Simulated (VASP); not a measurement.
# Cu2O (Pn-3m) in VASP: notebook, part 2 of 3

VASP 6.6.1.

**3. Single point, r2SCAN+D4**

This run uses another cell than the first one, of 12.88 Å³/atom.

File POSCAR:

```
Cu2O
1.0
    4.2600000000      0.0000000000      0.0000000000
    0.0000000000      4.2600000000      0.0000000000
    0.0000000000      0.0000000000      4.2600000000
Cu O
4 2
Direct
    0.7500000000      0.2500000000      0.7500000000
    0.7500000000      0.7500000000      0.2500000000
    0.2500000000      0.7500000000      0.7500000000
    0.2500000000      0.2500000000      0.2500000000
    0.5000000000      0.5000000000      0.5000000000
    0.0000000000      0.0000000000      0.0000000000
```

File INCAR.step1:

```
ALGO = Normal
EDIFF = 1E-5
ENCUT = 660
GGA = PE
GGA_COMPAT = False
ISMEAR = -1
LASPH = True
LCHARG = False
LREAL = False
LWAVE = True
NBANDS = 37
NELM = 120
PREC = Accurate
SIGMA = 0.05
```

File INCAR.step2:

```
ALGO = Normal
EDIFF = 1E-6
ENCUT = 660
GGA_COMPAT = False
ISIF = 2
ISMEAR = -1
ISTART = 1
IVDW = 13
LASPH = True
LCHARG = False
LMIXTAU = True
LREAL = False
LWAVE = False
METAGGA = R2SCAN
NBANDS = 37
NELM = 120
PREC = Accurate
SIGMA = 0.05
VDW_A1 = 0.51559235
VDW_A2 = 5.77342911
VDW_S6 = 1.0
VDW_S8 = 0.6018749
```

File KPOINTS:

```
k-points
0
Gamma
  6 6 6
```

Potentials or basis: VASP PAW PBE potentials, release 64 (Cu, O).

Command:

```console
> cat potpaw_PBE.64/Cu/POTCAR potpaw_PBE.64/O/POTCAR > POTCAR
> cp INCAR.step1 INCAR
> mpirun -np 1 vasp_std > vasp.out
> cp INCAR.step2 INCAR
> mpirun -np 1 vasp_std > vasp.out
```

It took 5.9 min on 1 thread of Intel Xeon 8259CL, shared host; peak memory 0.25 GiB.

It converged, with:

```yaml
Free_energy: -58.9618 eV
Pressure: -1.8 GPa
Band_gap_on_the_k_mesh: 0.77 eV
Dispersion_energy_per_atom: -0.123 eV
```

Levels at points of the mesh, in eV from the valence-band top:
| k point | band 24 | band 25 | band 26 | band 27 | band 28 | band 29 | band 30 | band 31 | band 32 | band 33 |
| --- | --- | --- | --- | --- | --- | --- | --- | --- | --- | --- |
| (0.00, 0.00, 0.00) | -1.65 | -1.65 | 0.00 | 0.00 | 0.00 | 0.77 | 1.51 | 1.51 | 8.46 | 8.46 |
| (0.50, 0.00, 0.00) | -1.77 | -1.28 | -1.28 | -0.38 | -0.38 | 2.53 | 2.53 | 4.54 | 4.54 | 7.90 |
| (0.50, 0.50, 0.00) | -1.55 | -1.29 | -1.29 | -0.65 | -0.65 | 2.21 | 2.21 | 4.16 | 4.16 | 7.23 |
| (0.50, 0.50, 0.50) | -1.70 | -0.93 | -0.59 | -0.59 | -0.59 | 2.74 | 2.74 | 2.74 | 5.26 | 5.26 |

Caveat: the PAW data sets were made with another functional, which shifts forces and pressure a little. A k mesh can miss the band edges.

**4. Single point, r2SCAN+D4**

This run uses another cell than the first one, of 13.14 Å³/atom.

Edit POSCAR of step 3 so:

```diff
@@ -2,5 +2,5 @@
 1.0
-    4.2600000000      0.0000000000      0.0000000000
-    0.0000000000      4.2600000000      0.0000000000
-    0.0000000000      0.0000000000      4.2600000000
+    4.2882127427      0.0000000000      0.0000000000
+    0.0000000000      4.2882127427      0.0000000000
+    0.0000000000      0.0000000000      4.2882127427
 Cu O
```

File INCAR.step1:

```
SYSTEM = Cu2O
ALGO = Normal ; EDIFF = 1E-5
ENCUT = 660 ; GGA = PE
GGA_COMPAT = .False. ; ISMEAR = -1
LASPH = .True. ; LCHARG = .False.
LREAL = .False. ; LWAVE = .True.
NBANDS = 37 ; NELM = 120
PREC = Accurate ; SIGMA = 0.05
```

File INCAR.step2:

```
SYSTEM = Cu2O
ALGO = Normal ; EDIFF = 1E-6
ENCUT = 660 ; GGA_COMPAT = .False.
ISIF = 2 ; ISMEAR = -1
ISTART = 1 ; IVDW = 13
LASPH = .True. ; LCHARG = .False.
LMIXTAU = .True. ; LREAL = .False.
LWAVE = .False. ; METAGGA = R2SCAN
NBANDS = 37 ; NELM = 120
PREC = Accurate ; SIGMA = 0.05
VDW_A1 = 0.51559235 ; VDW_A2 = 5.77342911
VDW_S6 = 1.0 ; VDW_S8 = 0.6018749
```

File KPOINTS:

```
k-points
0
Gamma
  6 6 6
  0 0 0
```

Potentials or basis: VASP PAW PBE potentials, release 64 (Cu, O).

Command:

```console
> cat potpaw_PBE.64/Cu/POTCAR potpaw_PBE.64/O/POTCAR > POTCAR
> cp INCAR.step1 INCAR
> mpirun -np 1 vasp_std > vasp.out
> cp INCAR.step2 INCAR
> mpirun -np 1 vasp_std > vasp.out
```

OUTCAR:

```text
SYSTEM = Cu2O
   EDIFF = 1E-6
   ENCUT = 660
   ISIF = 2
   ISMEAR = -1
   ISTART = 1
   IVDW = 13
   LASPH = .True.
   LREAL = .False.
   METAGGA = R2SCAN
   NELM = 120
   PREC = Accurate

 ion  position               nearest neighbor table
   1  0.750  0.250  0.750-   5 1.86   6 1.86
   2  0.750  0.750  0.250-   5 1.86   6 1.86
   3  0.250  0.750  0.750-   5 1.86   6 1.86
   4  0.250  0.250  0.250-   5 1.86   6 1.86
   5  0.500  0.500  0.500-   1 1.86   2 1.86   3 1.86   4 1.86
   6  0.000  0.000  0.000-   1 1.86   2 1.86   3 1.86   4 1.86

  LATTYP: Found a simple cubic cell.
 ALAT       =     4.2882127427

  Lattice vectors:

 A1 = (   4.2882127427,   0.0000000000,   0.0000000000)
 A2 = (   0.0000000000,   4.2882127427,   0.0000000000)
 A3 = (   0.0000000000,   0.0000000000,   4.2882127427)

Analysis of symmetry for initial positions (statically):
=====================================================================
 Subroutine PRICEL returns:
 Original cell was already a primitive cell.

 Routine SETGRP: Setting up the symmetry group for a
 simple cubic supercell.

 Subroutine GETGRP returns: Found 48 space group operations
 (whereof 24 operations were pure point group operations)
 out of a pool of 48 trial point group operations.

The static configuration has the point symmetry T_d .
 The point group associated with its full space group is O_h .

Analysis of symmetry for dynamics (positions and initial velocities):
=====================================================================
 Subroutine PRICEL returns:
 Original cell was already a primitive cell.

 Routine SETGRP: Setting up the symmetry group for a
 simple cubic supercell.

[... 124 lines left out ...]
   EFERMI_NEDOS =   21; number of points for ismear=-14 and -15
   IALGO  =     38    algorithm
   IMIX   =      4    mixing-type and parameters
     AMIX     =   0.40;   BMIX     =  1.00
     AMIX_MAG =   1.60;   BMIX_MAG =  1.00
  volume/ion in A,a.u.               =      13.14        88.69
  Fermi-wavevector in a.u.,A,eV,Ry     =   1.460588  2.760112 29.025560  2.133319
  Thomas-Fermi vector in A             =   2.577020
   LORBIT       =      0    0 simple, 1 ext, 2 COOP (PROOUT), +10 PAW based schemes
   METAGGA = R2SCAN    functional components
   LHFCALC =     F    Hartree Fock is set to
   AEXX    =    0.0000 exact exchange contribution
   IVDW    =    13    specifies the selected vdW correction
   LEPSILON=     F    determine dielectric tensor
   LRPA    =     F    only Hartree local field effects (RPA)
 non-spin polarized calculation
  energy-cutoff  :      660.00
  volume of cell :       78.85
 maximum number of plane-waves:      3068
 NGX is ok and might be reduce to    36
   NGX = 17   NGY = 17   NGZ = 17

 number of electron      55.9999967 magnetization

 Free energy of the ion-electron system (eV)
  ---------------------------------------------------
  ext. energy  EPLUGINS =         0.00000000
  ---------------------------------------------------
  free energy    TOTEN  =       -58.20923915 eV

  energy without entropy =      -58.20922212  energy(sigma->0) =      -58.20923063

 E-fermi :   4.7828     XC(G=0): -11.5164

 val. band max:        4.3723775749   @ k =   0.0000   0.0000   0.0000
 cond. band min:       5.0938902217   @ k =   0.0000   0.0000   0.0000
 fundamental gap:      0.7215126468
 Fermi energy:         4.7827597685

 k-point     1 :       0.0000    0.0000    0.0000
  band No.  band energies     occupation
      1     -16.7608      2.00000
      2     -16.0921      2.00000
      3      -2.9057      2.00000
      4      -2.9057      2.00000
      5      -2.9057      2.00000
      6      -0.5302      2.00000
[... 789 lines left out ...]
     36      12.4475      0.00000
     37      18.8012      0.00000

------------------------ aborting loop because EDIFF is reached ----------------------------------------

  DFT-D4 for vdW energy calculation

  Edisp (eV):   -0.72671

  FORCE on cell =-STRESS in cart. coord.  units (eV):
  Direction    XX          YY          ZZ          XY          YZ          ZX
  --------------------------------------------------------------------------------------
  -------------------------------------------------------------------------------------
  Total      -2.05772    -2.05772    -2.05772    -0.00000    -0.00000    -0.00000
  in kB     -41.80884   -41.80884   -41.80884    -0.00000    -0.00000    -0.00000
  external pressure =      -41.81 kB  Pullay stress =        0.00 kB

 VOLUME and BASIS-vectors are now :
 -----------------------------------------------------------------------------
  energy-cutoff  :      660.00
  volume of cell :       78.85
      direct lattice vectors                 reciprocal lattice vectors
     4.288212743  0.000000000  0.000000000     0.233197385  0.000000000  0.000000000
     0.000000000  4.288212743  0.000000000     0.000000000  0.233197385  0.000000000
     0.000000000  0.000000000  4.288212743     0.000000000  0.000000000  0.233197385

 POSITION                                       TOTAL-FORCE (eV/Angst)
 -----------------------------------------------------------------------------------
      3.21616      1.07205      3.21616        -0.000000     -0.000000     -0.000000
      3.21616      3.21616      1.07205         0.000000     -0.000000     -0.000000
      1.07205      3.21616      3.21616         0.000000      0.000000      0.000000
      1.07205      1.07205      1.07205        -0.000000      0.000000     -0.000000
      2.14411      2.14411      2.14411         0.000000      0.000000     -0.000000
      0.00000      0.00000      0.00000         0.000000      0.000000      0.000000
 -----------------------------------------------------------------------------------
    total drift:                                0.000000      0.000000      0.000000

  FREE ENERGIE OF THE ION-ELECTRON SYSTEM (eV)
  ---------------------------------------------------
  free  energy   TOTEN  =       -58.9359457087 eV

  energy  without entropy=      -58.9359286798  energy(sigma->0) =      -58.93593719
```

OSZICAR.step1:

```text
N       E                     dE             d eps       ncg     rms          rms(c)
DAV:   1     0.582815599554E+03    0.58282E+03   -0.29152E+04  1488   0.282E+03
DAV:   2     0.733242953929E+02   -0.50949E+03   -0.48594E+03  1480   0.499E+02
DAV:   3    -0.260989823311E+02   -0.99423E+02   -0.94520E+02  1889   0.234E+02
DAV:   4    -0.332799730390E+02   -0.71810E+01   -0.70699E+01  2143   0.689E+01
DAV:   5    -0.333672332944E+02   -0.87260E-01   -0.87192E-01  1965   0.907E+00    0.184E+01
DAV:   6    -0.305367621106E+02    0.28305E+01   -0.52336E+01  1958   0.135E+02    0.125E+01
DAV:   7    -0.272298242678E+02    0.33069E+01   -0.13611E+01  1920   0.887E+01    0.315E+00
DAV:   8    -0.273188506998E+02   -0.89026E-01   -0.16450E+00  1800   0.721E+00    0.160E+00
DAV:   9    -0.272971555201E+02    0.21695E-01   -0.99539E-02  2023   0.408E+00    0.665E-01
DAV:  10    -0.272903876320E+02    0.67679E-02   -0.38778E-02  2040   0.311E+00    0.270E-01
DAV:  11    -0.272894941005E+02    0.89353E-03   -0.55724E-03  2325   0.893E-01    0.689E-02
DAV:  12    -0.272894413235E+02    0.52777E-04   -0.79622E-04  1990   0.288E-01    0.184E-02
DAV:  13    -0.272894473418E+02   -0.60183E-05   -0.80393E-05  1785   0.143E-01
   1 F= -.27289447E+02 E0= -.27289387E+02  d E =-.120052E-03
```

Wall time 4.9 min (1 thread of Intel Xeon 8259CL, shared host); peak memory 0.25 GiB.

Results:

* Free energy: -58.9359 eV
* Pressure: -4.2 GPa
* Band gap on the k mesh: 0.72 eV
* Dispersion energy per atom: -0.121 eV

Levels at points of the mesh, in eV from the valence-band top:
```
           k point  band 24  band 25  band 26  band 27  band 28  band 29  band 30  band 31  band 32  band 33
(0.00, 0.00, 0.00)    -1.60    -1.60     0.00     0.00     0.00     0.72     1.58     1.58     8.34     8.34
(0.50, 0.00, 0.00)    -1.72    -1.24    -1.24    -0.37    -0.37     2.48     2.48     4.54     4.54     7.79
(0.50, 0.50, 0.00)    -1.50    -1.26    -1.26    -0.63    -0.63     2.20     2.20     4.12     4.12     7.17
(0.50, 0.50, 0.50)    -1.65    -0.92    -0.58    -0.58    -0.58     2.77     2.77     2.77     5.19     5.19
```

Caveat: the cell stands under tension; the PAW data sets were made with another functional, which shifts forces and pressure a little. r2SCAN opens gaps a little over a GGA but as a rule still falls short of measured ones.

[end of part 2 of 3]
